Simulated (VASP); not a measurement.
# Tl3BiO4 (P1) in VASP: relaxation of cell and atoms with PBE

Aim: the relaxation of cell and atoms of Tl3BiO4 with PBE.

Program: VASP 6.6.1. These are calculated values, not measurements. Logs are shortened: lines on timing, memory, paths and dates and some standing lists are left out, and cuts for length are marked.

**1. The cell of the first run**

The typed cell holds 8 atoms: a = 5.269 Å, b = 5.037 Å, c = 5.164 Å, α = 89.84°, β = 89.53°, γ = 91.58°.

**2. Relaxation of cell and atoms, PBE**

INCAR

```
ALGO     = Normal         # electronic algorithm
EDIFF    = 1E-7           # SCF threshold, eV
EDIFFG   = -0.025         # ionic threshold
ENCUT    = 600            # plane-wave cutoff, eV
GGA      = PE             # functional
GGA_COMPAT= False        
IBRION   = 2              # ionic algorithm
ISIF     = 3              # what is computed and relaxed
ISMEAR   = 0              # smearing method
LASPH    = True           # aspherical terms in the spheres
LCHARG   = False          # write CHGCAR
LREAL    = False          # projectors in reciprocal space
LWAVE    = False          # write WAVECAR
NELM     = 120            # most SCF steps
NELMIN   = 4            
NSW      = 80             # ionic steps
PREC     = Accurate       # precision mode
SIGMA    = 0.2            # smearing width, eV
```

KPOINTS

```
k-points
0
Gamma
  4 4 4
```

POSCAR

```
Tl3BiO4
1.0
    5.2683853821     -0.0711336176      0.0212450560
   -0.0711336176      5.0363716863      0.0070521461
    0.0212450560      0.0070521461      5.1640586943
Tl Bi O
3 1 4
Direct
    0.4738549473      0.4977879620     -0.0215152034
    0.5066835853     -0.0008947702      0.5030144526
    0.0177031672      0.4551674368      0.5034524285
    0.0580532392      0.0409339975      0.0025692077
    0.4736701605      0.4839516108      0.4883273558
   -0.0604991203      0.0387801584      0.4627677331
    0.9826225842      0.4546219254      0.0238595270
    0.5479114366      0.0296516794      0.0375244987
```

Potentials or basis: VASP PAW PBE potentials, release 64 (Tl_d, Bi_d, O).

Launch:

```bash
> cat potpaw_PBE.64/Tl_d/POTCAR potpaw_PBE.64/Bi_d/POTCAR potpaw_PBE.64/O/POTCAR > POTCAR
> mpirun -np 1 vasp_std > vasp.out
```

OUTCAR:

```text
EDIFF = 1E-7
   EDIFFG = -0.025
   ENCUT = 600
   GGA = PE
   IBRION = 2
   ISIF = 3
   ISMEAR = 0
   LASPH = True
   LREAL = False
   NELM = 120
   NELMIN = 4
   NSW = 80
   PREC = Accurate

 ion  position               nearest neighbor table
   1  0.474  0.498  0.978-   8 2.42   5 2.53   7 2.60   5 2.63   7 2.71   8 2.71   4 3.13   3 3.45
                             2 3.52   2 3.52   4 3.55   3 3.61   2 3.70   2 3.71   3 3.77   4 3.90
   2  0.507  0.999  0.503-   6 2.29   8 2.42   5 2.45   5 2.60   8 2.77   6 3.01   3 3.49   4 3.50
                             3 3.50   1 3.52   1 3.52   4 3.53   1 3.70   3 3.71   1 3.71   4 3.87
   3  0.018  0.455  0.503-   6 2.14   5 2.40   7 2.49   7 2.69   5 2.88   6 2.99   4 3.32   4 3.34
                             1 3.45   2 3.49   2 3.50   1 3.61   2 3.71   1 3.77   2 3.89   4 3.92
   4  0.058  0.041  0.003-   7 2.13   6 2.45   8 2.59   8 2.69   6 2.86   1 3.13   3 3.32   3 3.34
                             2 3.50   2 3.53   1 3.55   2 3.87   1 3.90   2 3.90   3 3.92   3 3.93
   5  0.474  0.484  0.488-   3 2.40   2 2.45   1 2.53   2 2.60   1 2.63   3 2.88
   6  0.940  0.039  0.463-   3 2.14   2 2.29   4 2.45   4 2.86   3 2.99   2 3.01
   7  0.983  0.455  0.024-   4 2.13   3 2.49   1 2.60   3 2.69   1 2.71
   8  0.548  0.030  0.038-   2 2.42   1 2.42   4 2.59   4 2.69   1 2.71   2 2.77

  LATTYP: Found a triclinic cell.
 ALAT       =    12.6754265429
 B/A-ratio  =     0.9228403182
 C/A-ratio  =     1.2079374819
 COS(alpha) =     0.0012401594
 COS(beta)  =     0.6739987875
 COS(gamma) =     0.7370989654

  Lattice vectors:

 A1 = (   5.2970288877,  -5.1216095961, -10.3139244787)
 A2 = (  10.5155257082,  -0.1493193813,  -5.1215685823)
 A3 = (  -5.1686082589, -10.0157140472, -10.3634667368)

Analysis of symmetry for initial positions (statically):
=====================================================================
 Subroutine PRICEL returns:
 Original cell was already a primitive cell.

 Routine SETGRP: Setting up the symmetry group for a
 triclinic supercell.

 Subroutine GETGRP returns: Found  1 space group operations
 (whereof  1 operations were pure point group operations)
 out of a pool of  2 trial point group operations.

The static configuration has the point symmetry C_1 .

Analysis of symmetry for dynamics (positions and initial velocities):
=====================================================================
 Subroutine PRICEL returns:
 Original cell was already a primitive cell.

 Routine SETGRP: Setting up the symmetry group for a
 triclinic supercell.

 Subroutine GETGRP returns: Found  1 space group operations
[... 140 lines left out ...]
   GGA     = PE    functional components
   LHFCALC =     F    Hartree Fock is set to
   AEXX    =    0.0000 exact exchange contribution
   IVDW    =     0    specifies the selected vdW correction
   LEPSILON=     F    determine dielectric tensor
   LRPA    =     F    only Hartree local field effects (RPA)
 conjugate gradient relaxation of ions
 non-spin polarized calculation
 Gauss-broadening in eV      SIGMA  =   0.20
  energy-cutoff  :      600.00
  volume of cell :      136.99
 maximum number of plane-waves:      4594
   NGX = 21   NGY = 21   NGZ = 21

--------------------------------------- Ionic step        1  -------------------------------------------

 number of electron      77.9999991 magnetization

 Free energy of the ion-electron system (eV)
  ---------------------------------------------------
  ext. energy  EPLUGINS =         0.00000000
  ---------------------------------------------------
  free energy    TOTEN  =       -33.86488129 eV

  energy without entropy =      -33.78411345  energy(sigma->0) =      -33.82449737

------------------------ aborting loop because EDIFF is reached ----------------------------------------

  FORCE on cell =-STRESS in cart. coord.  units (eV):
  Direction    XX          YY          ZZ          XY          YZ          ZX
  --------------------------------------------------------------------------------------
  -------------------------------------------------------------------------------------
  Total        3.0204166      9.0546452      3.0397802      2.2040194      0.0137935      1.1974942
  in kB       35.3249764    105.8976863     35.5514413     25.7768854      0.1613209     14.0051721
  external PRESSURE =      58.9247013 kB  Pullay stress =       0.0000000 kB
[... 107 lines left out ...]
  FREE ENERGIE OF THE ION-ELECTRON SYSTEM (eV)
  ---------------------------------------------------
  free  energy   TOTEN  =       -34.5161000671 eV

  energy  without entropy=      -34.4298715967  energy(sigma->0) =      -34.47298583

[... ionic steps 4 to 60 ...]

--------------------------------------- Ionic step       61  -------------------------------------------

 number of electron      77.9999995 magnetization

------------------------ aborting loop because EDIFF is reached ----------------------------------------
[... 79 lines left out ...]
--------------------------------------- Ionic step       63  -------------------------------------------

 number of electron      77.9999995 magnetization

 Free energy of the ion-electron system (eV)
  ---------------------------------------------------
  ext. energy  EPLUGINS =         0.00000000
  ---------------------------------------------------
  free energy    TOTEN  =       -35.66662984 eV

  energy without entropy =      -35.62469971  energy(sigma->0) =      -35.64566477

 E-fermi :   4.9398     XC(G=0): -10.1010

 val. band max:        4.8840656876   @ k =   0.2500   0.5000   0.2500
 cond. band min:       4.9520448895   @ k =  -0.0000   0.0000   0.5000
 fundamental gap:      0.0679792019
 Fermi energy:         4.9397769962

 k-point     1 :       0.0000    0.0000    0.0000
  band No.  band energies     occupation
      1     -17.9674      2.00000
      2     -17.9396      2.00000
      3     -17.7764      2.00000
      4     -17.7249      2.00000
      5     -17.7037      2.00000
      6     -13.2121      2.00000
[... 1165 lines left out ...]
     45      10.1082      0.00000
     46      10.6000      0.00000

 [... further k-points ...]

------------------------ aborting loop because EDIFF is reached ----------------------------------------

  FORCE on cell =-STRESS in cart. coord.  units (eV):
  Direction    XX          YY          ZZ          XY          YZ          ZX
  --------------------------------------------------------------------------------------
  -------------------------------------------------------------------------------------
  Total        0.0347792      0.0381268      0.0452101     -0.0210999     -0.0157067      0.0003500
  in kB        0.3647715      0.3998818      0.4741729     -0.2212998     -0.1647351      0.0036710
  external PRESSURE =       0.4129421 kB  Pullay stress =       0.0000000 kB
[... 23 lines left out ...]
  FREE ENERGIE OF THE ION-ELECTRON SYSTEM (eV)
  ---------------------------------------------------
  free  energy   TOTEN  =       -35.6666298391 eV

  energy  without entropy=      -35.6246997097  energy(sigma->0) =      -35.64566477

 reached required accuracy - stopping structural energy minimisation
```

CONTCAR:

```text
Tl3BiO4
   1.00000000000000
     5.0796151228213668    0.0709945934838752   -0.0170630438566320
     0.0431577901555858    5.9126426825330034   -0.0587404918357720
    -0.0318644327702575   -0.0701113775735766    5.0875582568424722
  Tl              Bi              O
     3     1     4
Direct
     0.4912084591080812    0.4922312418146270    0.0086904607999800
     0.4879528957000984    0.9739782243150054    0.5105442383101011
     0.9939430209151120    0.4910996734596478    0.5112397089052313
     0.9774067474998082    0.0193014856823046    0.0213926756490203
     0.4930595339713600    0.5511643698977837    0.5090226773736852
     0.9940021376848905    0.0509965650010222    0.4482147974864502
     0.0124177750245071    0.3687273557190864    0.9886811091701742
     0.5500094300961422    0.0525010842105105    0.0022143323053574

  0.00000000E+00  0.00000000E+00  0.00000000E+00
  0.00000000E+00  0.00000000E+00  0.00000000E+00
  0.00000000E+00  0.00000000E+00  0.00000000E+00
  0.00000000E+00  0.00000000E+00  0.00000000E+00
  0.00000000E+00  0.00000000E+00  0.00000000E+00
  0.00000000E+00  0.00000000E+00  0.00000000E+00
  0.00000000E+00  0.00000000E+00  0.00000000E+00
  0.00000000E+00  0.00000000E+00  0.00000000E+00
```

Wall time 1.9 h (1 thread of AMD EPYC 9R45 (Zen 5), shared host); peak memory 0.39 GiB.

Results:

```
Free energy                           : -35.6666 eV
Relaxed volume                        : 19.09 Å³/atom
Relaxed cell                          : a = 5.080 Å, b = 5.913 Å, c = 5.088 Å, α = 91.36°, β = 90.56°, γ = 88.78°
Space group after relaxing (to 0.1 Å) : Cm (No. 8)
Energy gained by relaxing             : 225.2 meV/atom
Ionic steps                           : 63
Pressure after relaxing               : 0.0 GPa
Largest force after relaxing          : 0.021 eV/Å
Band gap on the k mesh                : zero (bands 39 and 40 overlap by 2.00 eV)
```

Forces on the atoms (eV/Å):
```
Tl  -0.001  0.001 -0.008
Tl   0.012  0.003  0.000
Tl  -0.013  0.013 -0.009
Bi   0.001 -0.020 -0.006
O    0.001  0.007  0.002
O    0.000 -0.003  0.016
O    0.003  0.004 -0.003
O   -0.004 -0.006  0.009
```

The path:
```csv
step,energy change (eV),largest force (eV/Å),pressure (GPa),volume (Å³)
1,0.0000,2.6354,5.89,136.99
3,-0.6512,1.7903,-3.65,149.49
5,-1.2919,0.8997,2.86,141.39
7,-1.4507,0.6772,0.74,146.01
9,-1.6037,0.4865,-0.88,151.14
11,-1.6590,0.8094,1.32,148.88
13,-1.6966,0.2205,-0.18,150.49
15,-1.7070,0.1281,-0.14,150.21
17,-1.7154,0.3384,0.73,148.76
19,-1.7209,0.1163,-0.06,150.04
21,-1.7239,0.0618,-0.17,150.22
23,-1.7265,0.1116,0.18,149.54
25,-1.7283,0.0687,0.20,149.37
27,-1.7326,0.1572,0.01,149.37
29,-1.7397,0.5161,-0.13,149.65
31,-1.7433,0.3549,-0.04,149.57
33,-1.7531,0.2114,0.60,149.45
35,-1.7647,0.1669,0.13,151.35
37,-1.7796,0.2362,-0.30,152.45
39,-1.7814,0.3478,-0.49,152.96
41,-1.7879,0.1018,0.16,152.46
43,-1.7913,0.1125,-0.08,152.95
45,-1.7917,0.1694,-0.18,153.18
47,-1.7956,0.0928,-0.12,152.98
49,-1.7961,0.0958,-0.08,152.88
51,-1.7973,0.0851,0.22,152.52
53,-1.7993,0.0645,-0.10,153.16
55,-1.8003,0.0596,-0.03,152.91
57,-1.8008,0.0533,0.12,152.63
59,-1.8012,0.0492,-0.05,152.84
61,-1.8016,0.0334,0.01,152.76
63,-1.8017,0.0211,0.04,152.76
```

Final structure:
```cif
data_structure
_symmetry_space_group_name_H-M 'P 1'
_symmetry_Int_Tables_number 1
_cell_length_a 5.0801
_cell_length_b 5.9131
_cell_length_c 5.0881
_cell_angle_alpha 91.361
_cell_angle_beta 90.562
_cell_angle_gamma 88.779
_cell_volume 152.76
loop_
_atom_site_label
_atom_site_type_symbol
_atom_site_fract_x
_atom_site_fract_y
_atom_site_fract_z
_atom_site_occupancy
Tl1 Tl 0.49121 0.49223 0.00869 1
Tl2 Tl 0.48795 0.97398 0.51054 1
Tl3 Tl 0.99394 0.49110 0.51124 1
Bi1 Bi 0.97741 0.01930 0.02139 1
O1 O 0.49306 0.55116 0.50902 1
O2 O 0.99400 0.05100 0.44821 1
O3 O 0.01242 0.36873 0.98868 1
O4 O 0.55001 0.05250 0.00221 1
```

Levels at points of the mesh, in eV from the Fermi level:
```csv
k point,band 35,band 36,band 37,band 38,band 39,band 40,band 41,band 42,band 43,band 44
"(0.00, 0.00, 0.00)",-2.76,-2.25,-2.13,-1.87,-1.85,-1.27,3.61,4.27,4.28,5.76
"(0.50, 0.00, 0.00)",-2.44,-2.09,-1.71,-0.77,0.03,0.21,3.37,3.94,4.40,4.71
"(0.00, 0.50, 0.00)",-2.67,-2.31,-2.13,-0.93,-0.87,-0.69,2.83,4.03,4.09,5.07
"(0.50, 0.50, 0.00)",-2.00,-1.76,-1.53,-0.61,0.31,0.37,2.39,3.03,3.65,3.81
"(0.00, 0.00, 0.50)",-2.44,-2.09,-1.72,-0.77,0.01,0.20,3.36,3.94,4.41,4.70
"(0.50, 0.00, 0.50)",-1.85,-1.66,-1.31,0.42,0.60,0.63,2.18,2.41,3.08,3.65
"(0.00, 0.50, 0.50)",-2.01,-1.77,-1.53,-0.61,0.29,0.37,2.40,3.01,3.65,3.82
"(0.50, 0.50, 0.50)",-1.91,-1.68,-1.27,0.48,0.72,0.76,1.37,1.69,1.85,2.32
```

Caveat: a cell axis changed by over 15 % at a fixed basis, so the end point is rough; spin-orbit coupling is left out, which moves the levels of the heavy elements.

The gap in the log of VASP goes by the Fermi energy; the results here count the filled bands.